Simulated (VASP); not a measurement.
Write the native input for VASP 6.6.1 that does the following.

```
Task                                : relaxation of the atoms
Functional                          : PBE
Dispersion                          : D3(BJ)
Potentials or basis                 : VASP PAW PBE potentials, release 64 (S, Pt)
Cutoff                              : 450 eV
k mesh                              : 9 × 9 × 1
Occupations                         : gaussian, width 0.05 eV
Spin                                : no spin polarisation
Dipole correction                   : yes
Atoms held fixed (from 0)           : [0]
Further INCAR settings              : ALGO = Normal; EDIFF = 1e-07; NELMDL = -8; IBRION = 2; EDIFFG = -0.003; NSW = 40
Atoms held along some axes (from 0) : atom 1 along a and b; atom 2 along a and b; atom 3 along a and b; atom 4 along a and b; atom 5 along a and b
```

The structure of PtS2 lies in POSCAR:

```
PtS2
1.0
    3.5415277692      0.0000000000      0.0000000000
   -1.7707638846      3.0670530163      0.0000000000
    0.0000000000      0.0000000000     22.4670602589
S Pt
4 2
Selective dynamics
Direct
    0.6666666667      0.3333333333      0.2002932270  F F F
    0.3333333333      0.6666666667      0.3107003403  F F T
    0.3333333333      1.0000000000      0.4663578872  F F T
    0.0000000000      1.3333333333      0.5767660831  F F T
    0.0000000000      0.0000000000      0.2555740805  F F T
   -0.3333333333      0.6666666667      0.5214846538  F F T
```

This cell differs from its parent crystal: layers slid over each other.

The input as run:

INCAR

```
SYSTEM = PtS2
ALGO = Normal ; DIPOL = 0.5 0.5 0.389
EDIFF = 1E-7 ; EDIFFG = -0.003
ENCUT = 450 ; GGA = PE
GGA_COMPAT = .FALSE. ; IBRION = 2
IDIPOL = 3 ; ISIF = 2
ISMEAR = 0 ; IVDW = 12
KPAR = 4 ; LASPH = .TRUE.
LCHARG = .FALSE. ; LDIPOL = .TRUE.
LREAL = .FALSE. ; LWAVE = .FALSE.
NELM = 120 ; NELMDL = -8
NELMIN = 4 ; NSW = 40
PREC = Accurate ; SIGMA = 0.05
```

KPOINTS

```
k-points
0
G
  9 9 1
  0 0 0
```

Potentials or basis: VASP PAW PBE potentials, release 64 (S, Pt).

Launch:

```sh
$ cat potpaw_PBE.64/S/POTCAR potpaw_PBE.64/Pt/POTCAR > POTCAR
$ mpirun -np 4 vasp_std > vasp.out
```

Results of the run:

The energy gained by relaxing is 4.0 meV/atom, the ionic steps are 36 and the band gap on the k mesh is 1.20 eV (least direct gap 1.33 eV). The dispersion energy per atom is -0.326 eV.

Caveat: the cell differs from its parent crystal (layers slid over each other); spin-orbit coupling is left out, which moves the levels of the heavy elements.

It took 41 min on 4 MPI ranks on Intel(R) Xeon(R) Platinum 8375C CPU @ 2.90GHz (Ice Lake), on a shared host, peak memory 0.49 GiB a rank.
